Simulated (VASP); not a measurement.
# S (R-3) in VASP: further runs

The runs below take S through single point, relaxation of cell and atoms, with RPBE.

All numbers are computed with VASP 6.6.1; they aren't measurements. Logs are shortened: lines on timing, memory, paths and dates and some standing lists are left out, and cuts for length are marked.

**1. The cell of the first run**

The structure is trigonal, space group R-3 (No. 148). The conventional cell has a = 12.627 Å, b = 12.627 Å, c = 6.107 Å, α = 90.00°, β = 90.00°, γ = 120.00°. S (site symmetry 1) has 2 S at 2.09 Å within 2.8 Å.

**2. Single point, RPBE**

Input file INCAR:

```
PREC = Accurate ; ENCUT = 520
EDIFF = 1E-6 ; ISMEAR = -1
SIGMA = 0.05 ; LREAL = F
LASPH = T ; NELM = 100
ALGO = Normal ; ISIF = 2
LWAVE = F ; LCHARG = F
GGA = RP ; NBANDS = 27
```

Input file KPOINTS:

```
Automatic mesh
0
Gamma
  5 5 5
```

Input file POSCAR:

```
S
1.0
    6.3134323000      3.6450618379      2.0356019577
   -6.3134323000      3.6450618379      2.0356019577
    0.0000000000     -7.2901236759      2.0356019577
S
6
Direct
    0.5914202681      0.3909341454      0.2987869586
    0.2987869586      0.5914202681      0.3909341454
    0.3909341454      0.2987869586      0.5914202681
    0.4085797319      0.6090658546      0.7012130414
    0.7012130414      0.4085797319      0.6090658546
    0.6090658546      0.7012130414      0.4085797319
```

Potentials or basis: VASP PAW PBE potentials, release 64 (S).

Run with:

```
cat potpaw_PBE.64/S/POTCAR > POTCAR
mpirun -np 1 vasp_std > vasp.out
```

OUTCAR:

```text
PREC = Accurate
   ENCUT = 520
   EDIFF = 1E-6
   ISMEAR = -1
   LREAL = F
   LASPH = T
   NELM = 100
   ISIF = 2
   GGA = RP

 ion  position               nearest neighbor table
   1  0.591  0.391  0.299-   6 2.09   5 2.09
   2  0.299  0.591  0.391-   6 2.09   4 2.09
   3  0.391  0.299  0.591-   5 2.09   4 2.09
   4  0.409  0.609  0.701-   3 2.09   2 2.09
   5  0.701  0.409  0.609-   3 2.09   1 2.09
   6  0.609  0.701  0.409-   2 2.09   1 2.09

  LATTYP: Found a trigonal (rhomboedric) cell.
 ALAT       =     7.5689879468
 COS(alpha) =    -0.3915070916

  Lattice vectors:

 A1 = (   6.3134323000,   3.6450618379,   2.0356019577)
 A2 = (  -6.3134323000,   3.6450618379,   2.0356019577)
 A3 = (   0.0000000000,  -7.2901236759,   2.0356019577)

Analysis of symmetry for initial positions (statically):
=====================================================================
 Subroutine PRICEL returns:
 Original cell was already a primitive cell.

 Routine SETGRP: Setting up the symmetry group for a
 trigonal (rhombohedral) supercell.

 Subroutine GETGRP returns: Found  6 space group operations
 (whereof  6 operations were pure point group operations)
 out of a pool of 12 trial point group operations.

The static configuration has the point symmetry S_6 .

Analysis of symmetry for dynamics (positions and initial velocities):
=====================================================================
 Subroutine PRICEL returns:
 Original cell was already a primitive cell.

 Routine SETGRP: Setting up the symmetry group for a
 trigonal (rhombohedral) supercell.

 Subroutine GETGRP returns: Found  6 space group operations
 (whereof  6 operations were pure point group operations)
 out of a pool of 12 trial point group operations.

The dynamic configuration has the point symmetry S_6 .

 Subroutine INISYM returns: Found  6 space group operations
 (whereof  6 operations are pure point group operations),
 and found     1 'primitive' translations

----------------------------------------------------------------------------------------

                                     Primitive cell

  volume of cell :     281.0700

  direct lattice vectors                    reciprocal lattice vectors
     6.313432300  3.645061838  2.035601958     0.079196224  0.045723961  0.163751726
    -6.313432300  3.645061838  2.035601958    -0.079196224  0.045723961  0.163751726
     0.000000000 -7.290123676  2.035601958     0.000000000 -0.091447923  0.163751726

  length of vectors
     7.568987947  7.568987947  7.568987947     0.187556259  0.187556259  0.187556259

  position of ions in fractional coordinates (direct lattice)
     0.591420268  0.390934145  0.298786959
     0.298786959  0.591420268  0.390934145
     0.390934145  0.298786959  0.591420268
     0.408579732  0.609065855  0.701213041
     0.701213041  0.408579732  0.609065855
     0.609065855  0.701213041  0.408579732

  ion indices of the primitive-cell ions
   primitive index   ion index
                 1           1
                 2           2
                 3           3
                 4           4
                 5           5
                 6           6

----------------------------------------------------------------------------------------

 KPOINTS: Automatic mesh

Automatic generation of k-mesh.
 Grid dimensions read from file:
 generate k-points for:    5    5    5

 Generating k-lattice:

  Cartesian coordinates                     Fractional coordinates (reciprocal lattice)
     0.015839245  0.009144792  0.032750345     0.200000000  0.000000000 -0.000000000
    -0.015839245  0.009144792  0.032750345     0.000000000  0.200000000 -0.000000000
     0.000000000 -0.018289585  0.032750345    -0.000000000 -0.000000000  0.200000000

  Length of vectors
     0.037511252  0.037511252  0.037511252

  Shift w.r.t. Gamma in fractional coordinates (k-lattice)
     0.000000000  0.000000000  0.000000000

 Subroutine IBZKPT returns following result:
 ===========================================

 Found     23 irreducible k-points:

 Following reciprocal coordinates:
            Coordinates               Weight
  0.000000  0.000000  0.000000      1.000000
  0.200000 -0.000000  0.000000      6.000000
  0.400000  0.000000 -0.000000      6.000000
  0.200000  0.200000  0.000000      6.000000
  0.400000  0.200000 -0.000000      6.000000
 -0.400000 -0.000000 -0.200000      6.000000
[... 15 lines left out ...]
  0.400000  0.400000  0.400000      2.000000
 -0.400000  0.400000  0.400000      6.000000
   k-points           NKPTS =     23   k-points in BZ     NKDIM =     23   number of bands    NBANDS=     27
   number of dos      NEDOS =    301   number of ions     NIONS =      6
   total plane-waves  NPLWV = 175616
   dimension x,y,z NGX =    56 NGY =   56 NGZ =   56
   dimension x,y,z NGXF=   112 NGYF=  112 NGZF=  112
   ions per type =               6
   NGX,Y,Z   is equivalent  to a cutoff of  12.30, 12.30, 12.30 a.u.
   NGXF,Y,Z  is equivalent  to a cutoff of  24.60, 24.60, 24.60 a.u.
 SYSTEM =  unknown system
   PREC   = accura    normal or accurate (medium, high low for compatibility)
   ISTART =      0    job   : 0-new  1-cont  2-samecut
   ICHARG =      2    charge: 1-file 2-atom 10-const
   ISPIN  =      1    spin polarized calculation?
   LNONCOLLINEAR =      F non collinear calculations
   LSORBIT =      F    spin-orbit coupling
   LASPH  =      T    aspherical Exc in radial PAW
   ENCUT  =  520.0 eV  38.22 Ry    6.18 a.u.  14.07 14.07 14.07*2*pi/ulx,y,z
   NELM   =    100;   NELMIN=  2; NELMDL= -5     # of ELM steps
   EDIFF  = 0.1E-05   stopping-criterion for ELM
   LREAL  =      F    real-space projection
   EDIFFG = 0.1E-04   stopping-criterion for IOM
   NSW    =      0    number of steps for IOM
   IBRION =     -1    ionic relax: 0-MD 1-quasi-New 2-CG
   NFREE  =      0    steps in history (QN), initial steepest desc. (CG)
   ISIF   =      2    stress and relaxation
   ISYM   =      2    0-nonsym 1-usesym 2-fastsym
   POTIM  = 0.5000    time-step for ionic-motion
   TEBEG  =    0.0;   TEEND  =   0.0 temperature during run
   PSTRESS=    0.0 pullay stress
   NELECT =      36.0000    total number of electrons
   NUPDOWN=      -1.0000    fix difference up-down
   EMIN   =  10.00;   EMAX   =-10.00  energy-range for DOS
   EFERMI =   0.00;   METHOD = LEGACY
   ISMEAR =    -1;   SIGMA  =   0.05  broadening in eV -4-tet -1-fermi 0-gaus
   EFERMI_NEDOS =   21; number of points for ismear=-14 and -15
   IALGO  =     38    algorithm
   IMIX   =      4    mixing-type and parameters
     AMIX     =   0.40;   BMIX     =  1.00
     AMIX_MAG =   1.60;   BMIX_MAG =  1.00
  volume/ion in A,a.u.               =      46.85       316.13
  Fermi-wavevector in a.u.,A,eV,Ry     =   0.825222  1.559444  9.265451  0.680991
  Thomas-Fermi vector in A             =   1.937043
   LORBIT       =      0    0 simple, 1 ext, 2 COOP (PROOUT), +10 PAW based schemes
   GGA     = RP    functional components
   LHFCALC =     F    Hartree Fock is set to
   AEXX    =    0.0000 exact exchange contribution
   IVDW    =     0    specifies the selected vdW correction
   LEPSILON=     F    determine dielectric tensor
   LRPA    =     F    only Hartree local field effects (RPA)
 non-spin polarized calculation
  energy-cutoff  :      520.00
  volume of cell :      281.07
 maximum number of plane-waves:      7610
   NGX = 29   NGY = 29   NGZ = 29

 number of electron      36.0000004 magnetization

 Free energy of the ion-electron system (eV)
  ---------------------------------------------------
  ext. energy  EPLUGINS =         0.00000000
  ---------------------------------------------------
  free energy    TOTEN  =       -23.22175136 eV

  energy without entropy =      -23.22175136  energy(sigma->0) =      -23.22175136

 E-fermi :  -0.5987     XC(G=0):  -5.5576

 val. band max:       -1.7388446054   @ k =   0.2000   0.2000   0.2000
 cond. band min:       0.9103838561   @ k =  -0.4000   0.4000   0.2000
 fundamental gap:      2.6492284614
 Fermi energy:        -0.5987455499

 k-point     1 :       0.0000    0.0000    0.0000
  band No.  band energies     occupation
      1     -17.6298      2.00000
      2     -16.0340      2.00000
      3     -16.0340      2.00000
      4     -12.7263      2.00000
      5     -12.7263      2.00000
      6     -10.0935      2.00000
[... 19 lines left out ...]
     26       5.3445      0.00000
     27       5.4371      0.00000

 k-point     2 :       0.2000   -0.0000    0.0000
  band No.  band energies     occupation
      1     -17.6275      2.00000
      2     -16.0377      2.00000
      3     -16.0340      2.00000
      4     -12.7279      2.00000
      5     -12.7209      2.00000
      6     -10.0966      2.00000
[... 19 lines left out ...]
     26       5.0434      0.00000
     27       5.2586      0.00000

 k-point     3 :       0.4000    0.0000   -0.0000
  band No.  band energies     occupation
      1     -17.6239      2.00000
      2     -16.0436      2.00000
      3     -16.0341      2.00000
      4     -12.7304      2.00000
      5     -12.7123      2.00000
      6     -10.1016      2.00000
[... 19 lines left out ...]
     26       4.7097      0.00000
     27       5.3553      0.00000

 k-point     4 :       0.2000    0.2000    0.0000
  band No.  band energies     occupation
      1     -17.6249      2.00000
      2     -16.0393      2.00000
      3     -16.0360      2.00000
      4     -12.7254      2.00000
      5     -12.7188      2.00000
      6     -10.1036      2.00000
[... 19 lines left out ...]
     26       4.9146      0.00000
     27       5.2166      0.00000
[... 486 lines left out ...]
      4     -12.7274      2.00000
      5     -12.7149      2.00000
      6     -10.0779      2.00000
[... 19 lines left out ...]
     26       4.7801      0.00000
     27       5.2136      0.00000

 k-point    22 :       0.4000    0.4000    0.4000
  band No.  band energies     occupation
      1     -17.6175      2.00000
      2     -16.0476      2.00000
      3     -16.0476      2.00000
      4     -12.7205      2.00000
      5     -12.7205      2.00000
      6     -10.0622      2.00000
[... 19 lines left out ...]
     26       5.0355      0.00000
     27       5.0355      0.00000

 k-point    23 :      -0.4000    0.4000    0.4000
  band No.  band energies     occupation
      1     -17.6172      2.00000
      2     -16.0466      2.00000
      3     -16.0460      2.00000
      4     -12.7225      2.00000
      5     -12.7209      2.00000
      6     -10.0653      2.00000
[... 19 lines left out ...]
     26       5.0442      0.00000
     27       5.2965      0.00000

------------------------ aborting loop because EDIFF is reached ----------------------------------------

  FORCE on cell =-STRESS in cart. coord.  units (eV):
  Direction    XX          YY          ZZ          XY          YZ          ZX
  --------------------------------------------------------------------------------------
  -------------------------------------------------------------------------------------
  Total       -0.7256866     -0.7256866     -0.3187992     -0.0000000      0.0000000     -0.0000000
  in kB       -4.1366154     -4.1366154     -1.8172441     -0.0000001      0.0000000     -0.0000000
  external PRESSURE =      -3.3634916 kB  Pullay stress =       0.0000000 kB

 VOLUME and BASIS-vectors are now :
 -----------------------------------------------------------------------------
  energy-cutoff  :      520.00
  volume of cell :      281.07
      direct lattice vectors                 reciprocal lattice vectors
     6.313432300  3.645061838  2.035601958     0.079196224  0.045723961  0.163751726
    -6.313432300  3.645061838  2.035601958    -0.079196224  0.045723961  0.163751726
     0.000000000 -7.290123676  2.035601958     0.000000000 -0.091447923  0.163751726

 POSITION                                       TOTAL-FORCE (eV/Angst)
 -----------------------------------------------------------------------------------
      1.26576      1.40255      2.60789        -0.079181     -0.087860      0.104416
     -1.84752      0.39490      2.60789         0.115679     -0.024643      0.104416
      0.58177     -1.79745      2.60789        -0.036498      0.112502      0.104416
     -1.26576     -1.40255      3.49891         0.079181      0.087860     -0.104416
      1.84752     -0.39490      3.49891        -0.115679      0.024643     -0.104416
     -0.58177      1.79745      3.49891         0.036498     -0.112502     -0.104416
 -----------------------------------------------------------------------------------
    total drift:                                0.000000      0.000000     -0.000000

  FREE ENERGIE OF THE ION-ELECTRON SYSTEM (eV)
  ---------------------------------------------------
  free  energy   TOTEN  =       -23.2217513559 eV

  energy  without entropy=      -23.2217513558  energy(sigma->0) =      -23.22175136
```

Wall time 2.1 min (1 thread of Intel Xeon 6975P-C (Granite Rapids), shared host); peak memory 0.46 GiB.

What came out:

| Item | Value |
| --- | --- |
| Free energy | -23.2218 eV |
| Pressure | -0.3 GPa |
| Largest force | 0.158 eV/Å |
| Band gap on the k mesh | 2.65 eV (least direct gap 2.71 eV) |

Forces in eV/Å, atoms in the order of the input:
```
S   -0.079 -0.088  0.104
S    0.116 -0.025  0.104
S   -0.036  0.113  0.104
S    0.079  0.088 -0.104
S   -0.116  0.025 -0.104
S    0.036 -0.113 -0.104
```

Caveat: this functional lacks dispersion, which holds the molecules together, so the pressure and a relaxed volume are unreliable; the PAW data sets were made with another functional, which shifts forces and pressure a little; this functional lacks dispersion, which binds layers or chains, so the pressure and a relaxed spacing across them are unreliable.

(Part 1 of 2 ends here.)
